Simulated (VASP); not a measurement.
# LiSb3: relaxation of cell and atoms with PBE

LiSb3:

```
CELL_PARAMETERS angstrom
4.68000 0.00000 0.00000
0.00000 4.68000 0.00000
0.00000 0.00000 4.68000
ATOMIC_POSITIONS crystal
Li 0.00000 0.00000 0.00000
Sb 0.00000 0.50000 0.50000
Sb 0.50000 0.00000 0.50000
Sb 0.50000 0.50000 0.00000
```

```
Program                : VASP 6.6.1
Task                   : relaxation of cell and atoms
Functional             : PBE
Potentials or basis    : VASP PAW PBE potentials, release 64 (Li_sv, Sb)
Cutoff                 : 750 eV
k mesh                 : 4 × 4 × 4
Occupations            : fermi-dirac, width 0.01 eV
Spin                   : no spin polarisation
Dipole correction      : no
Further INCAR settings : ALGO = Normal; EDIFF = 1e-07; IBRION = 2; EDIFFG = -0.01; NSW = 80; ISIF = 3
```

```yaml
Relaxed_volume: 25.52 Å³/atom
Relaxed_cell: a = 4.674 Å, b = 4.674 Å, c = 4.674 Å, α = 90.00°, β = 90.00°, γ = 90.00°
Space_group_after_relaxing_to_0.1_Å: Pm-3m (No. 221)
Energy_gained_by_relaxing: 0.0 meV/atom
Ionic_steps: 2
Pressure_after_relaxing: 0.0 GPa
Band_gap_on_the_k_mesh: zero (bands 9 and 10 overlap by 2.28 eV)
```

Step by step:
```
step  energy change (eV)  largest force (eV/Å)  pressure (GPa)  volume (Å³)
   1              0.0000                0.0000           -0.17       102.50
   2             -0.0002                0.0000            0.03       102.09
```

Final structure:
```
Li Sb
1.0
     4.67370    0.00000    0.00000
     0.00000    4.67370    0.00000
     0.00000    0.00000    4.67370
Li Sb
1 3
Direct
  0.00000 0.00000 0.00000
  0.00000 0.50000 0.50000
  0.50000 0.00000 0.50000
  0.50000 0.50000 0.00000
```

Levels at points of the mesh, in eV from the Fermi level:
| k point | band 5 | band 6 | band 7 | band 8 | band 9 | band 10 | band 11 | band 12 | band 13 |
| --- | --- | --- | --- | --- | --- | --- | --- | --- | --- |
| (0.00, 0.00, 0.00) | -4.03 | -4.03 | -4.03 | 0.98 | 1.04 | 1.04 | 1.04 | 2.81 | 2.81 |
| (0.50, 0.00, 0.00) | -2.89 | -2.89 | -1.35 | -1.35 | -1.01 | -0.80 | -0.52 | 2.73 | 2.73 |
| (0.50, 0.50, 0.00) | -4.72 | -2.31 | -1.26 | -0.83 | -0.83 | -0.70 | -0.70 | 3.03 | 3.87 |
| (0.50, 0.50, 0.50) | -5.96 | -4.47 | -4.47 | -4.47 | 0.69 | 4.13 | 4.13 | 4.57 | 4.57 |

Wall time 37 s on 1 thread of Intel Xeon 8481C (shared host), peak memory 0.27 GiB.

Caveat: spin-orbit coupling is left out, which moves the levels of the heavy elements.
